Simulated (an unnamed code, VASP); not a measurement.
BN in VASP and in the unnamed code

```xyz
4
Lattice="2.3846 0.0000 0.0000 -1.1923 2.0651 0.0000 0.0000 0.0000 6.2244" Properties=species:S:1:pos:R:3 pbc="T T T"
B     0.0000    1.3767    1.5561
B     1.1923    0.6884    4.6683
N     0.0000    1.3767    4.6683
N     1.1923    0.6884    1.5561
```

Alike in both runs: task single point; functional LDA; k mesh 12 × 12 × 4; occupations gaussian, width 0.05 eV; no spin polarisation.

|  | VASP | unnamed code |
| --- | --- | --- |
| version | VASP 6.6.1 | unnamed code |
| potentials or method | VASP PAW LDA potentials, release 64 (B, N), cutoff 520 eV | scalar-relativistic, plane waves, PAW |
| valence electrons in the cell | 16 | 16 |

|  | VASP | unnamed code | unnamed code less VASP |
| --- | --- | --- | --- |
| gap on the k mesh at the Fermi level (eV) | 4.15 | 4.16 | +0.015 |
| least direct gap on the mesh (eV) | 4.62 | 4.64 | +0.015 |

LDA's correlation is that of Perdew and Zunger in VASP and of Perdew and Wang (1992) in the unnamed code.

Time and hardware:

- unnamed code: 1.1 s of wall time on 1 thread of an Intel Xeon 6975P-C (Granite Rapids), started by `dft run input.yaml --threads 1 --pin off --max-ram 2048MiB --backend cpu --events-out ev --progress --plain --runs-dir out`.

Each run was timed once on a host shared with other jobs, which can slow it. A time includes anything else that the run computed. The unnamed code was a development build.
